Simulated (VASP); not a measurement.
# ZrB (Pmm2) in VASP: notebook

Runs on ZrB. Level: PBE. Tasks: single point.

All numbers are computed with VASP 6.6.1; they aren't measurements. Logs are shortened: lines on timing, memory, paths and dates and some standing lists are left out, and cuts for length are marked.

**1. The cell of the first run**

Symmetry: Pmm2, No. 25, orthorhombic system. Conventional cell: a = 3.306 Å, b = 3.355 Å, c = 2.943 Å, α = 90.00°, β = 90.00°, γ = 90.00°. Zr (site symmetry mm2) has 8 B at 2.60 to 2.99 Å and 6 Zr at 2.94 to 3.35 Å within 3.4 Å. Within 3.4 Å of B (site symmetry mm2) lie 8 Zr at 2.60 to 2.99 Å and 6 B at 2.94 to 3.35 Å.

**2. Single point, PBE**

INCAR

```
SYSTEM = ZrB
PREC = Accurate ; ENCUT = 500
EDIFF = 1E-6 ; ISMEAR = 0
SIGMA = 0.013000000000000001 ; LREAL = .FALSE.
LASPH = .TRUE. ; NELM = 120
ALGO = Normal ; ISIF = 2
LWAVE = .FALSE. ; LCHARG = .TRUE.
GGA = PE ; LELF = .TRUE.
LVHAR = .TRUE. ; NBANDS = 14
GGA_COMPAT = .FALSE.
```

KPOINTS

```
regular mesh
0
G
  8 8 9
  0 0 0
```

POSCAR

```
ZrB
1.0
    3.3062878900      0.0000000000      0.0000000000
    0.0000000000      3.3548418900      0.0000000000
    0.0000000000      0.0000000000      2.9433425900
Zr B
1 1
Direct
    0.0000000000      0.5000000000      0.1430201400
    0.5000000000      0.0000000000      0.7684669200
```

Potentials or basis: VASP PAW PBE potentials, release 64 (Zr_sv, B).

On the command line:

```
cat potpaw_PBE.64/Zr_sv/POTCAR potpaw_PBE.64/B/POTCAR > POTCAR
mpirun -np 1 vasp_std > vasp.out
```

OUTCAR:

```text
SYSTEM = ZrB
   PREC = Accurate
   ENCUT = 500
   EDIFF = 1E-6
   ISMEAR = 0
   LREAL = .FALSE.
   LASPH = .TRUE.
   NELM = 120
   ISIF = 2
   GGA = PE

 ion  position               nearest neighbor table
   1  0.000  0.500  0.143-   2 2.60   2 2.60   2 2.60   2 2.60   2 2.99   2 2.99   2 2.99   2 2.99

   2  0.500  0.000  0.768-   1 2.60   1 2.60   1 2.60   1 2.60   1 2.99   1 2.99   1 2.99   1 2.99

  LATTYP: Found a simple orthorhombic cell.
 ALAT       =     2.9433425900
 B/A-ratio  =     1.1233105861
 C/A-ratio  =     1.1398067970

  Lattice vectors:

 A1 = (   0.0000000000,   0.0000000000,   2.9433425900)
 A2 = (   3.3062878900,   0.0000000000,   0.0000000000)
 A3 = (   0.0000000000,   3.3548418900,   0.0000000000)

Analysis of symmetry for initial positions (statically):
=====================================================================
 Subroutine PRICEL returns:
 Original cell was already a primitive cell.

 Routine SETGRP: Setting up the symmetry group for a
 simple orthorhombic supercell.

 Subroutine GETGRP returns: Found  4 space group operations
 (whereof  4 operations were pure point group operations)
 out of a pool of  8 trial point group operations.

The static configuration has the point symmetry C_2v.

Analysis of symmetry for dynamics (positions and initial velocities):
=====================================================================
 Subroutine PRICEL returns:
 Original cell was already a primitive cell.

 Routine SETGRP: Setting up the symmetry group for a
 simple orthorhombic supercell.

 Subroutine GETGRP returns: Found  4 space group operations
 (whereof  4 operations were pure point group operations)
 out of a pool of  8 trial point group operations.

The dynamic configuration has the point symmetry C_2v.

 Subroutine INISYM returns: Found  4 space group operations
 (whereof  4 operations are pure point group operations),
 and found     1 'primitive' translations

----------------------------------------------------------------------------------------

                                     Primitive cell

  volume of cell :      32.6478

  direct lattice vectors                    reciprocal lattice vectors
     3.306287890  0.000000000  0.000000000     0.302454001  0.000000000  0.000000000
     0.000000000  3.354841890  0.000000000     0.000000000  0.298076641  0.000000000
     0.000000000  0.000000000  2.943342590     0.000000000  0.000000000  0.339749781

  length of vectors
     3.306287890  3.354841890  2.943342590     0.302454001  0.298076641  0.339749781

  position of ions in fractional coordinates (direct lattice)
     0.000000000  0.500000000  0.143020140
     0.500000000  0.000000000  0.768466920

  ion indices of the primitive-cell ions
   primitive index   ion index
                 1           1
                 2           2

----------------------------------------------------------------------------------------

 KPOINTS: regular mesh

Automatic generation of k-mesh.
 Grid dimensions read from file:
 generate k-points for:    8    8    9

 Generating k-lattice:

  Cartesian coordinates                     Fractional coordinates (reciprocal lattice)
     0.037806750  0.000000000  0.000000000     0.125000000  0.000000000  0.000000000
     0.000000000  0.037259580  0.000000000     0.000000000  0.125000000  0.000000000
     0.000000000  0.000000000  0.037749976     0.000000000  0.000000000  0.111111111

  Length of vectors
     0.037806750  0.037259580  0.037749976

  Shift w.r.t. Gamma in fractional coordinates (k-lattice)
     0.000000000  0.000000000  0.000000000

 Subroutine IBZKPT returns following result:
 ===========================================

 Found    125 irreducible k-points:

 Following reciprocal coordinates:
            Coordinates               Weight
  0.000000  0.000000  0.000000      1.000000
  0.125000  0.000000  0.000000      2.000000
  0.250000  0.000000  0.000000      2.000000
  0.375000  0.000000  0.000000      2.000000
  0.500000  0.000000  0.000000      1.000000
  0.000000  0.125000  0.000000      2.000000
[... 16 lines left out ...]
  0.250000  0.500000  0.000000      2.000000
  0.375000  0.500000  0.000000      2.000000
 [... further k-points ...]
   k-points           NKPTS =    125   k-points in BZ     NKDIM =    125   number of bands    NBANDS=     14
   number of dos      NEDOS =    301   number of ions     NIONS =      2
   total plane-waves  NPLWV =  13824
   dimension x,y,z NGX =    24 NGY =   24 NGZ =   24
   dimension x,y,z NGXF=    48 NGYF=   48 NGZF=   48
   ions per type =               1   1
   NGX,Y,Z   is equivalent  to a cutoff of  12.07, 11.89, 13.56 a.u.
   NGXF,Y,Z  is equivalent  to a cutoff of  24.14, 23.79, 27.11 a.u.
 SYSTEM =  ZrB
   PREC   = accura    normal or accurate (medium, high low for compatibility)
   ISTART =      0    job   : 0-new  1-cont  2-samecut
   ICHARG =      2    charge: 1-file 2-atom 10-const
   ISPIN  =      1    spin polarized calculation?
   LNONCOLLINEAR =      F non collinear calculations
   LSORBIT =      F    spin-orbit coupling
   LASPH  =      T    aspherical Exc in radial PAW
   ENCUT  =  500.0 eV  36.75 Ry    6.06 a.u.   6.03  6.12  5.37*2*pi/ulx,y,z
   NELM   =    120;   NELMIN=  2; NELMDL= -5     # of ELM steps
   EDIFF  = 0.1E-05   stopping-criterion for ELM
   LREAL  =      F    real-space projection
   EDIFFG = 0.1E-04   stopping-criterion for IOM
   NSW    =      0    number of steps for IOM
   IBRION =     -1    ionic relax: 0-MD 1-quasi-New 2-CG
   NFREE  =      0    steps in history (QN), initial steepest desc. (CG)
   ISIF   =      2    stress and relaxation
   ISYM   =      2    0-nonsym 1-usesym 2-fastsym
   POTIM  = 0.5000    time-step for ionic-motion
   TEBEG  =    0.0;   TEEND  =   0.0 temperature during run
   PSTRESS=    0.0 pullay stress
   NELECT =      15.0000    total number of electrons
   NUPDOWN=      -1.0000    fix difference up-down
   EMIN   =  10.00;   EMAX   =-10.00  energy-range for DOS
   EFERMI =   0.00;   METHOD = LEGACY
   ISMEAR =     0;   SIGMA  =   0.01  broadening in eV -4-tet -1-fermi 0-gaus
   EFERMI_NEDOS =   21; number of points for ismear=-14 and -15
   IALGO  =     38    algorithm
   IMIX   =      4    mixing-type and parameters
     AMIX     =   0.40;   BMIX     =  1.00
     AMIX_MAG =   1.60;   BMIX_MAG =  1.00
  volume/ion in A,a.u.               =      16.32       110.16
  Fermi-wavevector in a.u.,A,eV,Ry     =   1.263244  2.387186 21.711995  1.595787
  Thomas-Fermi vector in A             =   2.396611
   LORBIT       =      0    0 simple, 1 ext, 2 COOP (PROOUT), +10 PAW based schemes
   GGA     = PE    functional components
   LHFCALC =     F    Hartree Fock is set to
   AEXX    =    0.0000 exact exchange contribution
   IVDW    =     0    specifies the selected vdW correction
   LEPSILON=     F    determine dielectric tensor
   LRPA    =     F    only Hartree local field effects (RPA)
 non-spin polarized calculation
 Gauss-broadening in eV      SIGMA  =   0.01
  energy-cutoff  :      500.00
  volume of cell :       32.65
 maximum number of plane-waves:       848
   NGX = 13   NGY = 13   NGZ = 11

 number of electron      15.0000001 magnetization

 Free energy of the ion-electron system (eV)
  ---------------------------------------------------
  ext. energy  EPLUGINS =         0.00000000
  ---------------------------------------------------
  free energy    TOTEN  =       -14.72495994 eV

  energy without entropy =      -14.72471879  energy(sigma->0) =      -14.72483936

 E-fermi :   7.5521     XC(G=0): -11.0558

 val. band max:        7.5474836742   @ k =   0.1250   0.1250   0.1111
 cond. band min:       7.5539546870   @ k =   0.1250   0.1250   0.0000
 fundamental gap:      0.0064710128
 Fermi energy:         7.5520728213

 k-point     1 :       0.0000    0.0000    0.0000
  band No.  band energies     occupation
      1     -41.2751      2.00000
      2     -19.1478      2.00000
      3     -19.1337      2.00000
      4     -18.7250      2.00000
      5      -1.2905      2.00000
      6       5.8513      2.00000
      7       6.1912      2.00000
      8       8.9952      0.00000
      9       9.1930      0.00000
     10      10.7481      0.00000
     11      12.0789      0.00000
     12      12.1204      0.00000
     13      12.1959      0.00000
     14      15.4082      0.00000

 k-point     2 :       0.1250    0.0000    0.0000
  band No.  band energies     occupation
      1     -41.2702      2.00000
      2     -19.1981      2.00000
      3     -19.1414      2.00000
      4     -18.7203      2.00000
      5      -1.0528      2.00000
      6       5.8445      2.00000
      7       6.1068      2.00000
      8       8.2842      0.00000
      9       9.1363      0.00000
     10      11.1289      0.00000
     11      11.4274      0.00000
     12      12.3559      0.00000
     13      12.9888      0.00000
     14      15.8704      0.00000

 k-point     3 :       0.2500    0.0000    0.0000
  band No.  band energies     occupation
      1     -41.2583      2.00000
      2     -19.3504      2.00000
      3     -19.1257      2.00000
      4     -18.7091      2.00000
      5      -0.3894      2.00000
      6       5.0690      2.00000
      7       6.2671      2.00000
      8       7.3210      2.00000
      9       9.7037      0.00000
     10      10.2353      0.00000
     11      11.9093      0.00000
     12      13.4023      0.00000
     13      13.4220      0.00000
     14      16.5692      0.00000

 k-point     4 :       0.3750    0.0000    0.0000
  band No.  band energies     occupation
      1     -41.2463      2.00000
      2     -19.4986      2.00000
      3     -19.1100      2.00000
      4     -18.6979      2.00000
      5       0.5596      2.00000
      6       3.7726      2.00000
      7       6.5515      2.00000
      8       6.6639      2.00000
      9       9.5920      0.00000
     10      11.0921      0.00000
     11      12.0807      0.00000
     12      13.3486      0.00000
     13      14.7464      0.00000
     14      16.2775      0.00000

 k-point     5 :       0.5000    0.0000    0.0000
  band No.  band energies     occupation
      1     -41.2414      2.00000
      2     -19.5588      2.00000
      3     -19.1035      2.00000
      4     -18.6932      2.00000
      5       1.2701      2.00000
      6       2.9121      2.00000
      7       6.4344      2.00000
      8       6.6882      2.00000
      9       9.3654      0.00000
     10      12.0850      0.00000
     11      12.1387      0.00000
[... 276 lines left out ...]
 k-point    22 :       0.1250    0.5000    0.0000
  band No.  band energies     occupation
      1     -41.2419      2.00000
      2     -19.5147      2.00000
      3     -19.1568      2.00000
      4     -18.6932      2.00000
      5       1.1215      2.00000
      6       3.1877      2.00000
      7       6.4568      2.00000
      8       6.7452      2.00000
      9       9.4911      0.00000
     10      11.6424      0.00000
     11      12.0931      0.00000
     12      13.2736      0.00000
     13      14.6549      0.00000
     14      17.0408      0.00000

 k-point    23 :       0.2500    0.5000    0.0000
  band No.  band energies     occupation
      1     -41.2303      2.00000
      2     -19.4910      2.00000
      3     -19.3011      2.00000
      4     -18.6825      2.00000
      5       0.9584      2.00000
      6       4.0043      2.00000
      7       6.1151      2.00000
      8       6.9381      2.00000
      9       9.8418      0.00000
     10      11.1727      0.00000
     11      12.1109      0.00000
     12      12.8018      0.00000
     13      14.4193      0.00000
     14      16.1757      0.00000

 k-point    24 :       0.3750    0.5000    0.0000
  band No.  band energies     occupation
      1     -41.2186      2.00000
      2     -19.4671      2.00000
      3     -19.4418      2.00000
      4     -18.6717      2.00000
      5       0.7829      2.00000
      6       5.0694      2.00000
      7       5.8784      2.00000
      8       6.8525      2.00000
      9      10.3619      0.00000
     10      10.8191      0.00000
     11      12.0210      0.00000
     12      12.2566      0.00000
     13      14.3695      0.00000
     14      15.3018      0.00000

 [... further k-points ...]

------------------------ aborting loop because EDIFF is reached ----------------------------------------

  FORCE on cell =-STRESS in cart. coord.  units (eV):
  Direction    XX          YY          ZZ          XY          YZ          ZX
  --------------------------------------------------------------------------------------
  -------------------------------------------------------------------------------------
  Total       -3.2291677     -3.1133625     -3.5614243      0.0000000      0.0000000      0.0000000
  in kB     -158.4702123   -152.7871168   -174.7755861      0.0000000      0.0000000      0.0000000
  external PRESSURE =    -162.0109717 kB  Pullay stress =       0.0000000 kB

 VOLUME and BASIS-vectors are now :
 -----------------------------------------------------------------------------
  energy-cutoff  :      500.00
  volume of cell :       32.65
      direct lattice vectors                 reciprocal lattice vectors
     3.306287890  0.000000000  0.000000000     0.302454001  0.000000000  0.000000000
     0.000000000  3.354841890  0.000000000     0.000000000  0.298076641  0.000000000
     0.000000000  0.000000000  2.943342590     0.000000000  0.000000000  0.339749781

 POSITION                                       TOTAL-FORCE (eV/Angst)
 -----------------------------------------------------------------------------------
      0.00000      1.67742      0.42096         0.000000      0.000000      0.205538
      1.65314      0.00000      2.26186         0.000000      0.000000     -0.205538
 -----------------------------------------------------------------------------------
    total drift:                                0.000000      0.000000      0.000019

  FREE ENERGIE OF THE ION-ELECTRON SYSTEM (eV)
  ---------------------------------------------------
  free  energy   TOTEN  =       -14.7249599370 eV

  energy  without entropy=      -14.7247187922  energy(sigma->0) =      -14.72483936
```

It took 22 s on 1 thread of Intel Xeon 8481C, shared host; peak memory 0.18 GiB.

Results:

| Quantity | Value |
| --- | --- |
| Free energy | -14.7250 eV |
| Pressure | -16.2 GPa |
| Largest force | 0.206 eV/Å |
| Band gap on the k mesh | zero (an odd number of electrons rules out a gap without spin polarisation) |

Forces on the atoms (eV/Å):
```
Zr   0.000  0.000  0.206
B    0.000  0.000 -0.206
```

Stress tensor (GPa, compression positive):
```
-15.85   0.00   0.00
  0.00 -15.28   0.00
  0.00   0.00 -17.48
```

Caveat: the cell stands under tension; an odd number of electrons without spin polarisation forces a metal; a magnetic or distorted state may lie lower.

(Part 1 of 2 ends here.)
